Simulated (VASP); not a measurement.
CoSiGe3: single point with PBE

CoSiGe3:

```
Co Si Ge
1.0
     4.41678    0.00000    0.00000
     0.00000    4.41678    0.00000
     0.00000    0.00000    4.41678
Co Si Ge
1 1 3
Direct
  0.50000 0.50000 0.50000
  0.00000 0.00000 0.00000
  0.50000 0.50000 0.00000
  0.00000 0.50000 0.50000
  0.50000 0.00000 0.50000
```

The cell was generated, and may not be a known phase.

| Property | Result |
| --- | --- |
| Program | VASP 6.6.1 |
| Task | single point |
| Functional | PBE |
| Potentials or basis | VASP PAW PBE potentials, release 64 (Co, Si, Ge_d) |
| Cutoff | 520 eV |
| k mesh | 4 × 4 × 4 |
| Occupations | gaussian, width 0.1 eV |
| Spin | collinear spin, ferromagnetic start |
| Starting moments | [3.0, 0.0, 0.0, 0.0, 0.0] μB |
| Dipole correction | no |
| Further INCAR settings | ALGO = Normal; EDIFF = 1e-07; NBANDS = 40 |

```
Pressure                                              : 8.0 GPa
Net moment                                            : 0.00 μB per cell
Valence electrons inside the program's atomic spheres : Co 8.95; Si 1.52; Ge 12.31
```

Levels at points of the mesh, in eV from the Fermi level:
Spin up:
```csv
k point,band 25,band 26,band 27,band 28,band 29,band 30
"(0.00, 0.00, 0.00)",-2.03,-0.26,-0.26,1.49,1.49,1.49
"(0.50, 0.00, 0.00)",-2.01,-0.39,-0.29,-0.29,-0.05,0.07
"(0.50, 0.50, 0.00)",-1.33,-1.04,-1.04,0.09,0.79,1.25
"(0.50, 0.50, 0.50)",-3.26,-1.05,-1.05,-1.05,5.87,5.87
```
Spin down:
```tsv
k point	band 25	band 26	band 27	band 28	band 29	band 30
(0.00, 0.00, 0.00)	-2.03	-0.26	-0.26	1.49	1.49	1.49
(0.50, 0.00, 0.00)	-2.01	-0.39	-0.29	-0.29	-0.05	0.07
(0.50, 0.50, 0.00)	-1.33	-1.04	-1.04	0.09	0.79	1.25
(0.50, 0.50, 0.50)	-3.26	-1.05	-1.05	-1.05	5.87	5.87
```

Wall time 94 s on 1 thread of Intel Xeon 8481C, with other jobs on the host, peak memory 0.27 GiB.

Caveat: the cell stands under pressure; the moments typed at the start vanished in this run.
